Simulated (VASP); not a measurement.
# Ta3N2 (P-6m2) in VASP: a series of runs

Runs on Ta3N2. Level: PBE. Tasks: single point, relaxation of cell and atoms.

Everything below comes from runs of VASP 6.6.1. Logs are shortened: lines on timing, memory, paths and dates and some standing lists are left out, and cuts for length are marked.

## 1. The cell of the first run

Symmetry: P-6m2, No. 187, hexagonal system. Conventional cell: a = 3.403 Å, b = 3.403 Å, c = 7.399 Å, α = 90.00°, β = 90.00°, γ = 120.00°. Ta (site symmetry 3m) has 1 Ta at 1.93 Å and 3 N at 2.30 Å within 2.6 Å. Ta (site symmetry -6m2) has 2 Ta at 1.93 Å and 6 N at 2.10 Å within 2.6 Å. Within 2.0 Å of N (site symmetry 3m) lie 1 N at 1.47 Å.

The cell was generated, and may not be a known phase.

## 2. Single point, PBE, collinear spin

INCAR

```
SYSTEM = Ta3N2
  ALGO = Normal
  EDIFF = 1E-6
  ENCUT = 520
  GGA = PE
  ISIF = 2
  ISMEAR = 0
  ISPIN = 2
  LASPH = .True.
  LCHARG = .False.
  LMAXMIX = 4
  LORBIT = 11
  LREAL = .False.
  LWAVE = .False.
  MAGMOM = 1 1 1 0 0
  NBANDS = 34
  NELM = 150
  PREC = Accurate
  SIGMA = 0.1
```

KPOINTS

```
k-points
0
Gamma
  6 6 4
  0 0 0
```

POSCAR

```
Ta3N2
1.0
    3.4026102000      0.0000000000      0.0000000000
   -1.7013051000      2.9467468700      0.0000000000
    0.0000000000      0.0000000000      7.3990934200
Ta N
3 2
Direct
    0.0000000000      0.0000000000      0.2613978700
    0.0000000000      0.0000000000      0.7386021300
    0.0000000000      0.0000000000      0.0000000000
    0.6666666700      0.3333333300      0.9005138000
    0.6666666700      0.3333333300      0.0994862000
```

Potentials or basis: VASP PAW PBE potentials, release 64 (Ta_pv, N).

On the command line:

```console
> cat potpaw_PBE.64/Ta_pv/POTCAR potpaw_PBE.64/N/POTCAR > POTCAR
> mpirun -np 1 vasp_std > vasp.out
```

OUTCAR:

```text
SYSTEM = Ta3N2
   EDIFF = 1E-6
   ENCUT = 520
   GGA = PE
   ISIF = 2
   ISMEAR = 0
   ISPIN = 2
   LASPH = .True.
   LORBIT = 11
   LREAL = .False.
   NELM = 150
   PREC = Accurate

 ion  position               nearest neighbor table
   1  0.000  0.000  0.261-   3 1.93   5 2.30   5 2.30   5 2.30   2 3.53
   2  0.000  0.000  0.739-   3 1.93   4 2.30   4 2.30   4 2.30   1 3.53
   3  0.000  0.000  0.000-   1 1.93   2 1.93   4 2.10   5 2.10   4 2.10   5 2.10   4 2.10   5 2.10

   4  0.667  0.333  0.901-   5 1.47   3 2.10   3 2.10   3 2.10   2 2.30   2 2.30   2 2.30
   5  0.667  0.333  0.099-   4 1.47   3 2.10   3 2.10   3 2.10   1 2.30   1 2.30   1 2.30

  LATTYP: Found a hexagonal cell.
 ALAT       =     3.4026102000
 C/A-ratio  =     2.1745345441

  Lattice vectors:

 A1 = (   3.4026102000,   0.0000000000,   0.0000000000)
 A2 = (  -1.7013051000,   2.9467468700,   0.0000000000)
 A3 = (   0.0000000000,   0.0000000000,   7.3990934200)

Analysis of symmetry for initial positions (statically):
=====================================================================
 Subroutine PRICEL returns:
 Original cell was already a primitive cell.

 Routine SETGRP: Setting up the symmetry group for a
 hexagonal supercell.

 Subroutine GETGRP returns: Found 12 space group operations
 (whereof 12 operations were pure point group operations)
 out of a pool of 24 trial point group operations.

The static configuration has the point symmetry D_3h.

Analysis of symmetry for dynamics (positions and initial velocities):
=====================================================================
 Subroutine PRICEL returns:
 Original cell was already a primitive cell.

 Routine SETGRP: Setting up the symmetry group for a
 hexagonal supercell.

 Subroutine GETGRP returns: Found 12 space group operations
 (whereof 12 operations were pure point group operations)
 out of a pool of 24 trial point group operations.

The dynamic configuration has the point symmetry D_3h.

Analysis of structural, dynamic, and magnetic symmetry:
=====================================================================
 Subroutine PRICEL returns:
 Original cell was already a primitive cell.

 Routine SETGRP: Setting up the symmetry group for a
 hexagonal supercell.

 Subroutine GETGRP returns: Found 12 space group operations
 (whereof 12 operations were pure point group operations)
 out of a pool of 24 trial point group operations.

The overall configuration has the point symmetry D_3h.

 Subroutine INISYM returns: Found 12 space group operations
[... 130 lines left out ...]
 spin polarized calculation
 Gauss-broadening in eV      SIGMA  =   0.10
  energy-cutoff  :      520.00
  volume of cell :       74.19
 maximum number of plane-waves:      2020
 NGX is ok and might be reduce to    28

 number of electron      43.0000002 magnetization       0.0013869

 Free energy of the ion-electron system (eV)
  ---------------------------------------------------
  ext. energy  EPLUGINS =         0.00000000
  ---------------------------------------------------
  free energy    TOTEN  =       -34.50832713 eV

  energy without entropy =      -34.48785399  energy(sigma->0) =      -34.49809056

 E-fermi :   5.8341     XC(G=0): -11.5890

 val. band max:        5.8214672503   @ k =   0.3333   0.1667   0.5000
 cond. band min:       5.8713705989   @ k =   0.1667   0.0000   0.5000
 fundamental gap:      0.0499033487
 Fermi energy:         5.8341081423

 spin component 1

 k-point     1 :       0.0000    0.0000    0.0000
  band No.  band energies     occupation
      1     -34.5721      1.00000
      2     -30.1688      1.00000
      3     -30.1688      1.00000
      4     -30.1638      1.00000
      5     -29.1258      1.00000
      6     -29.1258      1.00000
[... 745 lines left out ...]
     32      11.5311      0.00000
     33      11.6251      0.00000
 Fermi energy:         5.8341081423

 spin component 2

 k-point     1 :       0.0000    0.0000    0.0000
  band No.  band energies     occupation
      1     -34.5721      1.00000
      2     -30.1688      1.00000
      3     -30.1688      1.00000
      4     -30.1637      1.00000
      5     -29.1256      1.00000
      6     -29.1256      1.00000
[... 745 lines left out ...]
     32      11.5313      0.00000
     33      11.6253      0.00000
 [bands above 33 left out]

------------------------ aborting loop because EDIFF is reached ----------------------------------------

  FORCE on cell =-STRESS in cart. coord.  units (eV):
  Direction    XX          YY          ZZ          XY          YZ          ZX
  --------------------------------------------------------------------------------------
  -------------------------------------------------------------------------------------
  Total        8.4997885      8.4997885     92.5018219      0.0000000     -0.0000000      0.0000000
  in kB      183.5630053    183.5630050   1997.6864673      0.0000000     -0.0000000      0.0000000
  external PRESSURE =     788.2708259 kB  Pullay stress =       0.0000000 kB

 VOLUME and BASIS-vectors are now :
 -----------------------------------------------------------------------------
  energy-cutoff  :      520.00
  volume of cell :       74.19
      direct lattice vectors                 reciprocal lattice vectors
     3.402610200  0.000000000  0.000000000     0.293892024  0.169678640  0.000000000
    -1.701305100  2.946746870  0.000000000     0.000000000  0.339357279  0.000000000
     0.000000000  0.000000000  7.399093420     0.000000000  0.000000000  0.135151693

 POSITION                                       TOTAL-FORCE (eV/Angst)
 -----------------------------------------------------------------------------------
      0.00000      0.00000      1.93411        -0.000000      0.000000     22.945655
      0.00000      0.00000      5.46499        -0.000000      0.000000    -22.945655
      0.00000      0.00000      0.00000        -0.000000      0.000000      0.000000
      1.70131      0.98225      6.66299         0.000000     -0.000000     -4.669545
      1.70131      0.98225      0.73611         0.000000     -0.000000      4.669545
 -----------------------------------------------------------------------------------
    total drift:                               -0.000022      0.000013     -0.000000

  FREE ENERGIE OF THE ION-ELECTRON SYSTEM (eV)
  ---------------------------------------------------
  free  energy   TOTEN  =       -34.5083271323 eV

  energy  without entropy=      -34.4878539874  energy(sigma->0) =      -34.49809056

 total charge

# of ion       s       p       d       tot
------------------------------------------
    1        0.331   6.138   2.783   9.253
    2        0.331   6.138   2.783   9.253
    3        0.377   6.340   3.712  10.430
    4        1.281   2.532   0.000   3.813
    5        1.281   2.532   0.000   3.813
--------------------------------------------------
tot          3.602  23.680   9.278  36.561

 magnetization (x)

# of ion       s       p       d       tot
------------------------------------------
    1        0.000   0.000   0.000   0.000
    2        0.000   0.000   0.000   0.000
    3       -0.000   0.000  -0.000  -0.000
    4        0.000   0.000   0.000   0.000
    5        0.000   0.000   0.000   0.000
--------------------------------------------------
tot          0.000   0.000   0.000   0.000
```

OSZICAR:

```text
N       E                     dE             d eps       ncg     rms          rms(c)
DAV:   1     0.437346159718E+03    0.43735E+03   -0.23275E+04  2856   0.129E+03
DAV:   2    -0.136049849341E+02   -0.45095E+03   -0.43222E+03  3324   0.401E+02
DAV:   3    -0.384922587770E+02   -0.24887E+02   -0.24176E+02  3610   0.924E+01
DAV:   4    -0.389544369473E+02   -0.46218E+00   -0.45838E+00  3290   0.124E+01
DAV:   5    -0.389613067124E+02   -0.68698E-02   -0.68635E-02  3536   0.142E+00    0.487E+01
DAV:   6    -0.362069529148E+02    0.27544E+01   -0.31281E+01  3714   0.344E+01    0.273E+01
DAV:   7    -0.350880331750E+02    0.11189E+01   -0.10972E+01  3548   0.253E+01    0.170E+01
DAV:   8    -0.345154498789E+02    0.57258E+00   -0.24311E+00  3542   0.116E+01    0.223E+00
DAV:   9    -0.345100847034E+02    0.53652E-02   -0.21901E-01  3354   0.323E+00    0.808E-01
DAV:  10    -0.345081798655E+02    0.19048E-02   -0.18052E-02  3538   0.842E-01    0.374E-01
DAV:  11    -0.345082885893E+02   -0.10872E-03   -0.19216E-03  3280   0.271E-01    0.130E-01
DAV:  12    -0.345083208273E+02   -0.32238E-04   -0.18756E-04  3330   0.876E-02    0.510E-02
DAV:  13    -0.345083249646E+02   -0.41373E-05   -0.20758E-05  3312   0.311E-02    0.174E-02
DAV:  14    -0.345083264403E+02   -0.14757E-05   -0.43586E-06  2880   0.130E-02    0.554E-03
DAV:  15    -0.345083271323E+02   -0.69193E-06   -0.97579E-07  1630   0.576E-03
   1 F= -.34508327E+02 E0= -.34498091E+02  d E =-.204731E-01  mag=     0.0008
```

stdout:

```text
POSCAR found type information on POSCAR TaN
 POSCAR found :  2 types and       5 ions
 scaLAPACK will be used
 LDA part: xc-table for (Slater+PW92), standard interpolation
 POSCAR, INCAR and KPOINTS ok, starting setup
 FFT: planning ... GRIDC
 FFT: planning ... GRID_SOFT
 FFT: planning ... GRID
 WAVECAR not read
 entering main loop
```

Wall time 53 s (1 thread of Intel Xeon 6975P-C (Granite Rapids), shared host); peak memory 0.27 GiB.

What came out:

* Free energy: -34.5083 eV
* Pressure: 78.8 GPa
* Largest force: 22.946 eV/Å
* Net moment: 0.00 μB per cell
* Valence electrons inside the program's atomic spheres: Ta 9.25, 10.43 (each value once); N 3.81

Forces in eV/Å, atoms in the order of the input:
```
Ta    0.000   0.000  22.946
Ta    0.000   0.000 -22.946
Ta    0.000   0.000   0.000
N     0.000   0.000  -4.670
N     0.000   0.000   4.670
```

Caveat: atoms lie so close that the PAW spheres overlap strongly, which falsifies energies and pressures; the stress differs along the axes, from 18 to 200 GPa; spin-orbit coupling is left out, which moves the levels of the heavy elements; forces of over 1 eV/Å act on the atoms, so gaps and moduli don't describe the material at rest.

## 3. Relaxation of cell and atoms, PBE

This run uses another cell than the first one, of 12.90 Å³/atom.

INCAR

```
SYSTEM = Ta3N2
  PREC = Accurate
  ENCUT = 600
  EDIFF = 1E-6
  ISMEAR = 0
  SIGMA = 0.1
  LREAL = .FALSE.
  LASPH = .TRUE.
  NELM = 100
  ALGO = Normal
  ISIF = 3
  LWAVE = .FALSE.
  LCHARG = .FALSE.
  GGA = PE
  IBRION = 2
  NSW = 100
  EDIFFG = -0.01
```

KPOINTS

```
Automatic mesh
0
G
  12 12 6
  0 0 0
```

POSCAR

```
Ta3N2
1.0
    2.9404600573      0.0000000000      0.0000000000
   -1.4702300287      2.5465131085      0.0000000000
    0.0000000000      0.0000000000      8.6147388230
Ta N
3 2
Direct
    0.0000000000      0.0000000000      0.3372365857
    0.0000000000      0.0000000000      0.6627634143
    0.0000000000      0.0000000000      0.0000000000
    0.6666666667      0.3333333333      0.8350342015
    0.6666666667      0.3333333333      0.1649657985
```

Potentials or basis: VASP PAW PBE potentials, release 64 (Ta_pv, N).

On the command line:

```console
> cat potpaw_PBE.64/Ta_pv/POTCAR potpaw_PBE.64/N/POTCAR > POTCAR
> mpirun -np 1 vasp_std > vasp.out
```

OUTCAR:

```text
SYSTEM = Ta3N2
   PREC = Accurate
   ENCUT = 600
   EDIFF = 1E-6
   ISMEAR = 0
   LREAL = .FALSE.
   LASPH = .TRUE.
   NELM = 100
   ISIF = 3
   GGA = PE
   IBRION = 2
   NSW = 100
   EDIFFG = -0.01

 ion  position               nearest neighbor table
   1  0.000  0.000  0.337-   5 2.25   5 2.25   5 2.25   2 2.80   3 2.91
   2  0.000  0.000  0.663-   4 2.25   4 2.25   4 2.25   1 2.80   3 2.91
   3  0.000  0.000  0.000-   4 2.21   5 2.21   4 2.21   5 2.21   4 2.21   5 2.21   1 2.91   2 2.91

   4  0.667  0.333  0.835-   3 2.21   3 2.21   3 2.21   2 2.25   2 2.25   2 2.25
   5  0.667  0.333  0.165-   3 2.21   3 2.21   3 2.21   1 2.25   1 2.25   1 2.25

  LATTYP: Found a hexagonal cell.
 ALAT       =     2.9404600573
 C/A-ratio  =     2.9297248237

  Lattice vectors:

[... 424 lines left out ...]
  ext. energy  EPLUGINS =         0.00000000
  ---------------------------------------------------
  free energy    TOTEN  =       -55.10618546 eV

  energy without entropy =      -55.09138687  energy(sigma->0) =      -55.09878616

 E-fermi :   7.0533     XC(G=0): -12.8044

 val. band max:        7.0461565391   @ k =   0.3333   0.1667   0.3333
 cond. band min:       7.0696523628   @ k =   0.1667   0.0833   0.1667
 fundamental gap:      0.0234958237
 Fermi energy:         7.0532784381

 k-point     1 :       0.0000    0.0000    0.0000
  band No.  band energies     occupation
      1     -28.3542      2.00000
      2     -28.1130      2.00000
      3     -27.4969      2.00000
      4     -27.4969      2.00000
      5     -27.4825      2.00000
      6     -27.2931      2.00000
[... 661 lines left out ...]
     24       9.1547      0.00000
     25      10.1935      0.00000

 [... further k-points ...]

------------------------ aborting loop because EDIFF is reached ----------------------------------------

  FORCE on cell =-STRESS in cart. coord.  units (eV):
  Direction    XX          YY          ZZ          XY          YZ          ZX
  --------------------------------------------------------------------------------------
  -------------------------------------------------------------------------------------
  Total       -0.0002956     -0.0002956      0.0128127      0.0000000      0.0000000      0.0000000
  in kB       -0.0073374     -0.0073374      0.3180446      0.0000000      0.0000000      0.0000000
  external PRESSURE =       0.1011233 kB  Pullay stress =       0.0000000 kB
[... 20 lines left out ...]
  FREE ENERGIE OF THE ION-ELECTRON SYSTEM (eV)
  ---------------------------------------------------
  free  energy   TOTEN  =       -55.1061854625 eV

  energy  without entropy=      -55.0913868666  energy(sigma->0) =      -55.09878616

 reached required accuracy - stopping structural energy minimisation
```

OSZICAR:

```text
N       E                     dE             d eps       ncg     rms          rms(c)
DAV:   1     0.426808537708E+03    0.42681E+03   -0.26034E+04  3800   0.196E+03
DAV:   2    -0.354165512817E+02   -0.46223E+03   -0.45773E+03  4390   0.528E+02
DAV:   3    -0.604358759334E+02   -0.25019E+02   -0.24589E+02  4952   0.113E+02
[... 52 lines left out ...]
       N       E                     dE             d eps       ncg     rms          rms(c)
DAV:   1    -0.551061606262E+02    0.41845E-05   -0.78275E-03  3806   0.691E-01    0.419E-02
DAV:   2    -0.551061866417E+02   -0.26015E-04   -0.38893E-04  3914   0.150E-01    0.229E-02
DAV:   3    -0.551061853745E+02    0.12672E-05   -0.12079E-05  5088   0.271E-02    0.893E-03
DAV:   4    -0.551061854625E+02   -0.88077E-07   -0.20314E-06  2920   0.104E-02
   7 F= -.55106185E+02 E0= -.55098786E+02  d E =-.617293E-04
```

CONTCAR:

```text
Ta3N2
   1.00000000000000
     2.9449549595248476   -0.0000000000000881   -0.0000000000000000
    -1.4724774798125766    2.5504058080145859   -0.0000000000000000
    -0.0000000000000000   -0.0000000000000000    8.5936055483858986
  Ta              N
     3     2
Direct
     1.0000000000000000    1.0000000000000000    0.3376092759158072
     0.0000000000000000    0.0000000000000000    0.6623907240841928
     0.0000000000000000    0.0000000000000000    1.0000000000000000
     0.6666666667000030    0.3333333332999970    0.8345341784208236
     0.6666666667000030    0.3333333332999970    0.1654658215791766

  0.00000000E+00  0.00000000E+00  0.00000000E+00
  0.00000000E+00  0.00000000E+00  0.00000000E+00
  0.00000000E+00  0.00000000E+00  0.00000000E+00
  0.00000000E+00  0.00000000E+00  0.00000000E+00
  0.00000000E+00  0.00000000E+00  0.00000000E+00
```

It took 3.1 min on 1 thread of Intel Xeon 6975P-C (Granite Rapids), shared host; peak memory 0.29 GiB.

What came out:

```yaml
Free_energy: -55.1062 eV
Relaxed_volume: 12.91 Å³/atom
Relaxed_cell: a = 2.945 Å, b = 2.945 Å, c = 8.594 Å, α = 90.00°, β = 90.00°, γ = 120.00°
Space_group_after_relaxing_to_0.1_Å: P-6m2 (No. 187)
Energy_gained_by_relaxing: 0.2 meV/atom
Ionic_steps: 7
Pressure_after_relaxing: 0.0 GPa
Largest_force_after_relaxing: 0.010 eV/Å
Band_gap_on_the_k_mesh: zero (an odd number of electrons rules out a gap without spin polarisation)
```

Forces on the atoms (eV/Å):
```
Ta   0.000  0.000 -0.010
Ta   0.000  0.000  0.010
Ta   0.000  0.000  0.000
N    0.000  0.000 -0.008
N    0.000  0.000  0.008
```

Step by step:
| step | energy change (eV) | largest force (eV/Å) | pressure (GPa) | volume (Å³) |
| --- | --- | --- | --- | --- |
| 1 | 0.0000 | 0.0535 | 0.25 | 64.51 |
| 2 | -0.0006 | 0.0314 | -0.47 | 64.69 |
| 3 | -0.0010 | 0.0335 | -0.19 | 64.62 |
| 4 | -0.0011 | 0.0179 | 0.21 | 64.51 |
| 5 | -0.0011 | 0.0210 | 0.16 | 64.53 |
| 6 | -0.0012 | 0.0267 | -0.07 | 64.56 |
| 7 | -0.0012 | 0.0100 | 0.01 | 64.55 |

Final structure:
```
CELL_PARAMETERS angstrom
2.94495 0.00000 0.00000
-1.47248 2.55041 0.00000
0.00000 0.00000 8.59361
ATOMIC_POSITIONS crystal
Ta 0.00000 0.00000 0.33761
Ta 0.00000 0.00000 0.66239
Ta 0.00000 0.00000 0.00000
N 0.66667 0.33333 0.83453
N 0.66667 0.33333 0.16547
```

Levels at points of the mesh, in eV from the Fermi level:
```csv
k point,band 17,band 18,band 19,band 20,band 21,band 22,band 23,band 24,band 25
"(0.00, 0.00, 0.00)",-3.67,-3.67,-3.09,-0.70,0.04,0.04,0.70,0.70,1.22
"(0.50, 0.00, 0.00)",-3.82,-3.44,-2.46,-1.95,-1.13,0.36,2.59,2.76,3.49
"(0.00, 0.00, 0.50)",-3.72,-3.72,-3.00,-1.26,0.28,0.28,0.35,0.35,1.08
"(0.50, 0.00, 0.50)",-3.71,-2.93,-2.90,-1.68,-0.97,-0.54,2.00,2.65,4.18
```

Caveat: spin-orbit coupling is left out, which moves the levels of the heavy elements.

The gap in the log of VASP goes by the Fermi energy; the results here count the filled bands.